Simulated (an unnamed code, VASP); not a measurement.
Two plane-wave programs on BeSn2

```xyz
3
Lattice="3.9570 0.0000 0.0000 -1.9785 3.4269 0.0000 0.0000 0.0000 4.9128" Properties=species:S:1:pos:R:3 pbc="T T T"
Be    0.0000    0.0000    2.4564
Sn    0.0000    2.2846    3.6705
Sn    1.9785    1.1423    1.2423
```

Alike in both runs: task relaxation of cell and atoms; functional PBE; k mesh 12 × 12 × 10; occupations gaussian, width 0.1 eV; no spin polarisation.

```csv
,VASP,unnamed code
version,VASP 6.6.1,unnamed code
potentials or method,"VASP PAW PBE potentials, release 64 (Be, Sn_d)","scalar-relativistic, plane waves, PAW"
plane-wave cutoff (eV),600,420
valence electrons in the cell,30,30
```

The unnamed code gave:

* gap on the k mesh at the Fermi level, each at its own relaxed structure (eV): none
* relaxed volume (Å³/atom): 22.13
* relaxed length of the cell vector where the two differ most in proportion (Å): 4.927

Q: Which values does VASP return?

A: gap on the k mesh at the Fermi level, each at its own relaxed structure (eV): none; relaxed volume (Å³/atom): 22.14; relaxed length of the cell vector where the two differ most in proportion (Å): 4.930.

A gap of «none» marks a metal or a gap that the smearing closes.

How long it took:

|  | VASP | unnamed code |
| --- | --- | --- |
| wall time | not given | 138 s |
| run on | 1 core | 1 thread |
| processor | Intel Xeon 6975P-C (Granite Rapids) | Intel Xeon at 2.5 GHz (Skylake/Cascade Lake) |
| launch command | `mpirun -np 1 vasp_std > vasp.out` | `dft run input.yaml --threads 1 --pin off --max-ram 2560MiB --backend cpu --events-out ev --progress --plain --runs-dir out` |

Each time is that of a single run on a host shared with other jobs, which can slow it. The unnamed code's time covers its whole relaxation, of 5 steps. The unnamed code was a development build. These times show the scale of the cost.
